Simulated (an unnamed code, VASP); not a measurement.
# Two plane-wave programs on Si2Sb5Se

The input INCAR:

```
PREC     = Accurate       # precision mode
ENCUT    = 600            # plane-wave cutoff, eV
EDIFF    = 1E-7           # SCF threshold, eV
ISMEAR   = 0              # smearing method
SIGMA    = 0.2            # smearing width, eV
LREAL    = False          # projectors in reciprocal space
LASPH    = True           # aspherical terms in the spheres
NELM     = 60             # most SCF steps
ALGO     = Normal         # electronic algorithm
ISIF     = 3              # what is computed and relaxed
LWAVE    = False          # write WAVECAR
LCHARG   = False          # write CHGCAR
GGA      = PE             # functional
IBRION   = 2              # ionic algorithm
NSW      = 36             # ionic steps
EDIFFG   = -0.08          # ionic threshold
```

The input KPOINTS:

```
Automatic mesh
0
Gamma
  5 5 1
```

POSCAR

```
Si2Sb5Se
1.0
    4.0500000000      0.0000000000      0.0000000000
   -2.0250000000      3.5074028900      0.0000000000
    0.0000000000      0.0000000000     15.1500000000
Si Sb Se
2 5 1
Direct
    0.3333333300      0.6666666700      0.0790000000
    0.3333333300      0.6666666700      0.2340000000
    0.0000000000      0.0000000000      0.0000000000
    0.0000000000      0.0000000000      0.7330000000
    0.3333333300      0.6666666700      0.8350000000
    0.3333333300      0.6666666700      0.4790000000
    0.6666666700      0.3333333300      0.5810000000
    0.0000000000      0.0000000000      0.2940000000
```

Input for the unnamed code:

```yaml
crystal:
  lattice:
    - [4.05, 0.0, 0.0]
    - [-2.025, 3.50740289, 0.0]
    - [0.0, 0.0, 15.15]
  atoms:
    - { symbol: Si, position: [0.33333333, 0.66666667, 0.079] }
    - { symbol: Si, position: [0.33333333, 0.66666667, 0.234] }
    - { symbol: Sb, position: [0.0, 0.0, 0.0] }
    - { symbol: Sb, position: [0.0, 0.0, 0.733] }
    - { symbol: Sb, position: [0.33333333, 0.66666667, 0.835] }
    - { symbol: Sb, position: [0.33333333, 0.66666667, 0.479] }
    - { symbol: Sb, position: [0.66666667, 0.33333333, 0.581] }
    - { symbol: Se, position: [0.0, 0.0, 0.294] }
basis:
  ecutwfc: 420
kpoints:
  mp_grid: { grid: [5, 5, 1] }
hamiltonian:
  xc: pbe
scf:
  occupations: { method: gaussian, width: 0.2 }
  lower_state_search: "off"
output:
  forces: true
  stress: true
  eigenvalues: true
relax:
  adjacent_minimum: "off"
  f_tol: 0.08
  max_steps: 16
  cell: { stress_tol: 0.8 }
```

Alike in both runs: task relaxation of cell and atoms; functional PBE; k mesh 5 × 5 × 1; occupations gaussian, width 0.2 eV; no spin polarisation.

```csv
,VASP,unnamed code
version,VASP 6.6.1,unnamed code
potentials or method,"VASP PAW PBE potentials, release 64 (Si, Sb, Se)","scalar-relativistic, plane waves, PAW"
plane-wave cutoff (eV),600,420
valence electrons in the cell,39,99
```

VASP gave:

- gap on the k mesh at the Fermi level, each at its own relaxed structure (eV): none
- relaxed volume (Å³/atom): 30.99
- relaxed length of the cell vector where the two differ most in proportion (Å): 16.567

Task: What did the unnamed code give for the same quantities?

Result: gap on the k mesh at the Fermi level, each at its own relaxed structure (eV): none; relaxed volume (Å³/atom): 31.14; relaxed length of the cell vector where the two differ most in proportion (Å): 16.637.

A gap of «none» marks a metal or a gap that the smearing closes. VASP's potentials hold 39 valence electrons a cell and the unnamed code's 99, so a difference there can come from the potentials and not from the codes.

The k mesh is coarse, so the values compare programs but aren't converged. Spin-orbit coupling is off throughout. Noted on VASP's run: the volume moved by over 15 %.

Cost of the runs:

|  | unnamed code | VASP |
| --- | --- | --- |
| wall time | 40 s | not given |
| run on | 1 thread | 1 core |
| processor | Intel Xeon Platinum 8488C (Sapphire Rapids) | AMD EPYC 9R45 (Zen 5) |
| launch command | `dft run input.yaml --threads 1 --pin off --max-ram 2560MiB --backend cpu --events-out ev --progress --plain --runs-dir out` | `mpirun -np 1 vasp_std > vasp.out` |

Each run was timed once on a shared host, so it is rough. The unnamed code's time covers its whole relaxation, of 6 steps. The unnamed code was a development build.
